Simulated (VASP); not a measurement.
# Al7Ga25As32 (P1) in VASP: notebook, part 2 of 2

VASP 6.6.1.

**3. Single point, r2SCAN**

Contents of POSCAR:

```
Al7Ga25As32
1.0
   11.3233160000      0.0000000000      0.0000000000
    0.0000000000     11.3233160000      0.0000000000
    0.0000000000      0.0000000000     11.3233160000
Ga Al As
25 7 32
Direct
    0.0006070000      0.0000780000      0.9998840000
    0.0003570000      0.5003280000      0.0003200000
    0.9999690000      0.5000330000      0.5006130000
    0.5000970000      0.0003700000      0.0000420000
    0.5005380000      0.4999080000      0.4998820000
    0.2503050000      0.2500860000      0.0004810000
    0.2498820000      0.2504270000      0.5003120000
    0.2500890000      0.7506190000      0.0007600000
    0.7500010000      0.2504770000      0.5006200000
    0.7506040000      0.7505620000      0.0004460000
    0.7505690000      0.7495180000      0.5006650000
    0.2504390000      0.0007580000      0.2497330000
    0.2501600000      0.0009620000      0.7506610000
    0.2504660000      0.5001940000      0.2504290000
    0.2499310000      0.4999600000      0.7503250000
    0.7505030000      0.0002400000      0.7505020000
    0.7506650000      0.5006600000      0.2503300000
    0.7507480000      0.5003280000      0.7499770000
    0.0004340000      0.2507840000      0.2500320000
    0.0006020000      0.2501370000      0.7501810000
    0.0006020000      0.7501760000      0.2499270000
    0.0001560000      0.7502730000      0.7505700000
    0.4999200000      0.2505610000      0.2505940000
    0.5005230000      0.2505160000      0.7497400000
    0.5009550000      0.7500640000      0.2502960000
    0.9995310000      0.0003940000      0.4991660000
    0.4997110000      0.9998230000      0.5001790000
    0.4996860000      0.5001940000      0.9998690000
    0.2497000000      0.7500810000      0.5002690000
    0.7497650000      0.2500270000      0.9995890000
    0.7497690000      0.0000490000      0.2498200000
    0.4998990000      0.7500640000      0.7500740000
    0.1250510000      0.1252230000      0.1248500000
    0.1248910000      0.1248740000      0.6248310000
    0.1253220000      0.6249770000      0.1252990000
    0.1248320000      0.6249050000      0.6255180000
    0.6246040000      0.1254940000      0.1253100000
    0.6250980000      0.1248730000      0.6250820000
    0.6253600000      0.6250790000      0.1249120000
    0.6254120000      0.6248350000      0.6251580000
    0.3751160000      0.3752280000      0.1255600000
    0.3750720000      0.3752730000      0.6249130000
    0.3755620000      0.8753090000      0.1253420000
    0.3747150000      0.8753670000      0.6255330000
    0.8750510000      0.3752410000      0.1248280000
    0.8751990000      0.3749500000      0.6252380000
    0.8757820000      0.8752860000      0.1250060000
    0.8752110000      0.8751510000      0.6253570000
    0.3750480000      0.1257330000      0.3753410000
    0.3753990000      0.1255630000      0.8750860000
    0.3755390000      0.6253270000      0.3752010000
    0.3747030000      0.6255200000      0.8754420000
    0.8745750000      0.1259360000      0.3746370000
    0.8757120000      0.1250730000      0.8751380000
    0.8756310000      0.6251640000      0.3753080000
    0.8752260000      0.6252800000      0.8754000000
    0.1250820000      0.3754870000      0.3753080000
    0.1251850000      0.3749740000      0.8753730000
    0.1254890000      0.8755460000      0.3747980000
    0.1255340000      0.8753420000      0.8752430000
    0.6254800000      0.3753390000      0.3751030000
    0.6252020000      0.3756730000      0.8747810000
    0.6256190000      0.8748700000      0.3758250000
    0.6251280000      0.8751450000      0.8751390000
```

Contents of INCAR.step1:

```
PREC     = Accurate       # precision mode
ENCUT    = 520            # plane-wave cutoff, eV
ISMEAR   = -1             # smearing method
SIGMA    = 0.05           # smearing width, eV
LREAL    = Auto         
LASPH    = True           # aspherical terms in the spheres
NELM     = 100            # most SCF steps
NBANDS   = 291            # bands
GGA      = PE             # functional
ALGO     = Normal         # electronic algorithm
EDIFF    = 1E-4           # SCF threshold, eV
LWAVE    = True           # write WAVECAR
LCHARG   = False          # write CHGCAR
LUSENCCL = False
```

Contents of INCAR.step2:

```
PREC     = Accurate       # precision mode
ENCUT    = 520            # plane-wave cutoff, eV
EDIFF    = 1E-7           # SCF threshold, eV
ISMEAR   = -1             # smearing method
SIGMA    = 0.05           # smearing width, eV
LREAL    = Auto         
LASPH    = True           # aspherical terms in the spheres
NELM     = 100            # most SCF steps
ALGO     = Normal         # electronic algorithm
ISIF     = 2              # what is computed and relaxed
LWAVE    = False          # write WAVECAR
LCHARG   = False          # write CHGCAR
METAGGA  = R2SCAN         # meta-GGA
LMIXTAU  = True         
NBANDS   = 291            # bands
ISTART   = 1            
LUSENCCL = False
```

Contents of KPOINTS:

```
regular mesh
0
Gamma
  1 1 1
```

Potentials or basis: VASP PAW PBE potentials, release 64 (Ga_d, Al, As).

Started as:

```
$ cat potpaw_PBE.64/Ga_d/POTCAR potpaw_PBE.64/Al/POTCAR potpaw_PBE.64/As/POTCAR > POTCAR
$ cp INCAR.step1 INCAR
$ mpirun -np 1 vasp_gam > vasp.out
$ cp INCAR.step2 INCAR
$ mpirun -np 1 vasp_gam > vasp.out
```

OUTCAR:

```text
PREC = Accurate
   ENCUT = 520
   EDIFF = 1E-7
   ISMEAR = -1
   LREAL = Auto
   LASPH = True
   NELM = 100
   ISIF = 2
   METAGGA = R2SCAN
   ISTART = 1

 ion  position               nearest neighbor table
   1  0.001  0.000  1.000-  60 2.45  33 2.45  54 2.45  47 2.45
   2  0.000  0.500  0.000-  35 2.45  45 2.45  56 2.45  58 2.45
   3  1.000  0.500  0.501-  46 2.45  36 2.45  55 2.45  57 2.45
   4  0.500  0.000  0.000-  50 2.45  43 2.45  37 2.45  64 2.45
   5  0.501  0.500  0.500-  61 2.45  40 2.45  51 2.45  42 2.45
   6  0.250  0.250  0.000-  33 2.45  50 2.45  41 2.45  58 2.45
[... 56 lines left out ...]
  63  0.626  0.875  0.376-  25 2.45  11 2.45  27 2.45  31 2.45
  64  0.625  0.875  0.875-  16 2.45   4 2.45  10 2.45  32 2.45

  LATTYP: Found a simple cubic cell.
 ALAT       =    11.3233160000

  Lattice vectors:

 A1 = (  11.3233160000,   0.0000000000,   0.0000000000)
 A2 = (   0.0000000000,  11.3233160000,   0.0000000000)
 A3 = (   0.0000000000,   0.0000000000,  11.3233160000)
[... 277 lines left out ...]
 cond. band min:       4.9531711902   @ k =   0.0000   0.0000   0.0000
 fundamental gap:      1.2647470527
 Fermi energy:         4.3465520487

 k-point     1 :       0.0000    0.0000    0.0000
  band No.  band energies     occupation
      1     -11.6043      2.00000
      2     -11.6021      2.00000
      3     -11.6007      2.00000
      4     -11.5971      2.00000
      5     -11.5959      2.00000
      6     -11.5907      2.00000
[... 257 lines left out ...]
    264       5.8309      0.00000
    265       5.9828      0.00000
 [bands above 265 left out]

------------------------ aborting loop because EDIFF is reached ----------------------------------------

  FORCE on cell =-STRESS in cart. coord.  units (eV):
  Direction    XX          YY          ZZ          XY          YZ          ZX
  --------------------------------------------------------------------------------------
  -------------------------------------------------------------------------------------
  Total        5.8710811      5.8869282      5.9126750     -0.0130950      0.0183514     -0.0043440
  in kB        6.4789971      6.4964849      6.5248977     -0.0144509      0.0202516     -0.0047938
  external PRESSURE =       6.5001266 kB  Pullay stress =       0.0000000 kB

 VOLUME and BASIS-vectors are now :
 -----------------------------------------------------------------------------
  energy-cutoff  :      520.00
  volume of cell :     1451.85
      direct lattice vectors                 reciprocal lattice vectors
    11.323316000  0.000000000  0.000000000     0.088313353  0.000000000  0.000000000
     0.000000000 11.323316000  0.000000000     0.000000000  0.088313353  0.000000000
     0.000000000  0.000000000 11.323316000     0.000000000  0.000000000  0.088313353

 POSITION                                       TOTAL-FORCE (eV/Angst)
 -----------------------------------------------------------------------------------
      0.00687      0.00088     11.32200         0.002075     -0.013884     -0.009029
      0.00404      5.66537      0.00362        -0.000389     -0.004095     -0.002161
     11.32296      5.66203      5.66860         0.000760     -0.010285     -0.007603
      5.66276      0.00419      0.00048         0.005049      0.000705      0.002755
      5.66775      5.66062      5.66032        -0.000209      0.008350     -0.003056
      2.83428      2.83180      0.00545         0.003135      0.012015      0.000503
[... 56 lines left out ...]
      7.08408      9.90643      4.25559        -0.006318      0.056298     -0.018600
      7.07852      9.90954      9.90948        -0.009812     -0.018227     -0.003678
 -----------------------------------------------------------------------------------
    total drift:                                0.028469      0.032073     -0.002196

  FREE ENERGIE OF THE ION-ELECTRON SYSTEM (eV)
  ---------------------------------------------------
  free  energy   TOTEN  =      -829.9895071705 eV

  energy  without entropy=     -829.9894920275  energy(sigma->0) =     -829.98949960
```

It took 9.6 min on 1 × NVIDIA H100 80GB with 1 thread of Intel Xeon Platinum 8481C at 2.70GHz (Sapphire Rapids), shared host; peak memory 1.9 GiB.

What came out:

- Free energy: -829.9895 eV
- Pressure: 0.7 GPa
- Largest force: 0.069 eV/Å
- Band gap on the k mesh: 1.26 eV

Forces in eV/Å, atoms in the order of the input:
```
Ga   0.002 -0.014 -0.009
Ga   0.000 -0.004 -0.002
Ga   0.001 -0.010 -0.008
Ga   0.005  0.001  0.003
Ga   0.000  0.008 -0.003
Ga   0.003  0.012  0.001
Ga  -0.016  0.002 -0.001
Ga  -0.012 -0.009  0.000
Ga  -0.004  0.003 -0.008
Ga   0.001  0.003 -0.003
Ga   0.010 -0.011  0.001
Ga   0.007  0.013 -0.003
Ga  -0.013  0.002 -0.011
Ga  -0.003  0.000  0.012
Ga  -0.002  0.004  0.016
Ga  -0.002  0.000  0.006
Ga   0.007 -0.004 -0.008
Ga   0.002 -0.003 -0.009
Ga  -0.007  0.012 -0.005
Ga   0.005 -0.008 -0.015
Ga   0.002 -0.003  0.000
Ga  -0.003 -0.008  0.012
Ga  -0.015  0.007  0.000
Ga   0.000  0.003 -0.003
Ga   0.006 -0.004  0.003
Al   0.009  0.011  0.020
Al   0.001  0.008  0.008
Al   0.004  0.004  0.013
Al   0.027  0.012 -0.002
Al   0.007  0.007  0.011
Al   0.012  0.005  0.013
Al  -0.006  0.010  0.004
As   0.005 -0.005  0.019
As  -0.008  0.003 -0.003
As   0.002  0.018 -0.010
As   0.024  0.028 -0.056
As   0.054 -0.025 -0.028
As  -0.018 -0.015 -0.027
As  -0.031 -0.015 -0.020
As  -0.048  0.027  0.018
As   0.027  0.014 -0.058
As   0.010 -0.001  0.007
As   0.000  0.002 -0.005
As   0.030 -0.034 -0.049
As  -0.016 -0.021 -0.012
As   0.010  0.012  0.007
As  -0.044  0.024  0.026
As   0.021  0.020 -0.054
As   0.035 -0.054  0.025
As  -0.002  0.000  0.010
As  -0.043  0.012  0.032
As   0.055 -0.022 -0.009
As   0.012 -0.067  0.012
As  -0.048  0.024  0.027
As  -0.002  0.021  0.008
As   0.003  0.001 -0.007
As   0.008 -0.002  0.010
As   0.004  0.009 -0.003
As  -0.025 -0.022  0.046
As  -0.012  0.007  0.016
As  -0.009 -0.008  0.013
As  -0.004 -0.017  0.056
As  -0.006  0.056 -0.019
As  -0.010 -0.018 -0.004
```

Levels at points of the mesh, in eV from the valence-band top:
| k point | band 251 | band 252 | band 253 | band 254 | band 255 | band 256 |
| --- | --- | --- | --- | --- | --- | --- |
| (0.00, 0.00, 0.00) | 0.00 | 0.00 | 0.00 | 1.26 | 1.47 | 1.52 |

Caveat: the k points lie up to 0.55 Å⁻¹ apart; the PAW data sets were made with another functional, which shifts forces and pressure a little.

**4. Single point, HSE06**

POSCAR is that of step 3.

Contents of INCAR.step1:

```
ALGO     = Normal         # electronic algorithm
EDIFF    = 1E-5           # SCF threshold, eV
ENCUT    = 520            # plane-wave cutoff, eV
GGA      = PE             # functional
ISIF     = 2              # what is computed and relaxed
ISMEAR   = -1             # smearing method
LASPH    = True           # aspherical terms in the spheres
LCHARG   = False          # write CHGCAR
LREAL    = Auto         
LUSENCCL = False        
LWAVE    = True           # write WAVECAR
NBANDS   = 291            # bands
NELM     = 60             # most SCF steps
PREC     = Accurate       # precision mode
SIGMA    = 0.05           # smearing width, eV
```

Contents of INCAR.step2:

```
ALGO     = Normal         # electronic algorithm
EDIFF    = 1E-6           # SCF threshold, eV
ENCUT    = 520            # plane-wave cutoff, eV
GGA      = PE             # functional
HFSCREEN = 0.2079         # screening, 1/A
ISIF     = 2              # what is computed and relaxed
ISMEAR   = -1             # smearing method
ISTART   = 1            
LASPH    = True           # aspherical terms in the spheres
LCHARG   = False          # write CHGCAR
LHFCALC  = True           # exact exchange
LREAL    = Auto         
LUSENCCL = False        
LWAVE    = False          # write WAVECAR
NBANDS   = 291            # bands
NELM     = 60             # most SCF steps
PREC     = Accurate       # precision mode
PRECFOCK = Fast         
SIGMA    = 0.05           # smearing width, eV
```

Contents of KPOINTS:

```
k-points
0
Gamma
  1 1 1
```

Started as:

```
$ cat potpaw_PBE.64/Ga_d/POTCAR potpaw_PBE.64/Al/POTCAR potpaw_PBE.64/As/POTCAR > POTCAR
$ cp INCAR.step1 INCAR
$ mpirun -np 1 vasp_gam > vasp.out
$ cp INCAR.step2 INCAR
$ mpirun -np 1 vasp_gam > vasp.out
```

It took 13 min on 1 × NVIDIA H100 80GB with 1 thread of Intel Xeon Platinum 8481C at 2.70GHz (Sapphire Rapids), shared host; peak memory 1.8 GiB.

The run converged. Its results:

```
Free energy            : -318.6450 eV
Pressure               : 0.9 GPa
Largest force          : 0.080 eV/Å
Band gap on the k mesh : 1.72 eV
```

Forces on the atoms (eV/Å):
```
Ga  -0.006 -0.008  0.000
Ga  -0.006 -0.009 -0.009
Ga   0.006 -0.006 -0.018
Ga   0.005 -0.007  0.001
Ga  -0.011  0.014  0.005
Ga   0.002  0.013 -0.009
Ga  -0.010 -0.006 -0.003
Ga  -0.005 -0.013 -0.007
Ga  -0.006 -0.010 -0.019
Ga  -0.014 -0.007 -0.012
Ga   0.004  0.010 -0.008
Ga   0.004  0.001  0.008
Ga  -0.010 -0.014 -0.021
Ga  -0.009  0.007  0.009
Ga   0.008  0.006  0.009
Ga  -0.014 -0.002 -0.006
Ga  -0.006 -0.018 -0.014
Ga  -0.008 -0.003  0.002
Ga  -0.014 -0.005 -0.007
Ga  -0.005 -0.007 -0.015
Ga  -0.006 -0.003  0.012
Ga   0.002 -0.004  0.001
Ga   0.003  0.000 -0.005
Ga  -0.013 -0.008  0.004
Ga  -0.012  0.005 -0.002
Al   0.009  0.005  0.026
Al   0.008  0.013  0.005
Al   0.014  0.007  0.018
Al   0.030  0.011  0.001
Al   0.014  0.009  0.020
Al   0.018  0.008  0.016
Al   0.006  0.008  0.004
As   0.006  0.000  0.025
As  -0.014 -0.003 -0.012
As   0.006  0.018 -0.008
As   0.034  0.040 -0.057
As   0.070 -0.022 -0.026
As  -0.021 -0.020 -0.029
As  -0.034 -0.021 -0.024
As  -0.057  0.036  0.029
As   0.034  0.023 -0.065
As   0.012  0.003  0.012
As   0.003  0.002  0.000
As   0.034 -0.041 -0.052
As  -0.023 -0.027 -0.017
As   0.013  0.012  0.012
As  -0.052  0.035  0.039
As   0.032  0.029 -0.059
As   0.040 -0.062  0.032
As   0.002  0.006  0.011
As  -0.048  0.022  0.040
As   0.067 -0.020 -0.012
As   0.014 -0.078  0.010
As  -0.056  0.035  0.034
As   0.000  0.023  0.006
As   0.006  0.002 -0.006
As   0.010 -0.002  0.009
As   0.007  0.012  0.000
As  -0.023 -0.018  0.060
As  -0.010  0.003  0.012
As  -0.004 -0.006  0.010
As  -0.003 -0.017  0.068
As  -0.005  0.069 -0.020
As  -0.014 -0.023 -0.010
```

Levels at points of the mesh, in eV from the valence-band top:
```
           k point  band 250  band 251  band 252  band 253  band 254  band 255  band 256  band 257
(0.00, 0.00, 0.00)     -1.14      0.00      0.00      0.00      1.72      1.93      1.96      2.03
```

Caveat: the k points lie up to 0.55 Å⁻¹ apart; the PAW data sets were made with another functional, which shifts forces and pressure a little.

**5. The runs side by side**

```csv
level,grid for exact exchange (PRECFOCK),share of exact exchange,screening parameter,gap on the mesh (eV),pressure (GPa),largest force (eV/Å)
PBE,-,-,-,0.78,3.3,0.11
r2SCAN,-,-,-,1.26,0.7,0.07
HSE06,Fast,0.25,0.2079 1/Å,1.72,0.9,0.08
```

Alike in all rows: task single point; potentials or basis VASP PAW PBE potentials, release 64 (Ga_d, Al, As); no spin polarisation; cell as given; k mesh 1 × 1 × 1; cutoff (eV) 520; smearing fermi-dirac 0.05 eV.

Caveats: all runs use coarse meshes; the PAW data sets were made with another functional, which shifts forces and pressure a little (at least some runs); semilocal functionals underestimate gaps, and a narrow one can read as zero (at least some runs).

Total energies depend on the potentials used, so only differences within one code and one set of settings carry meaning.
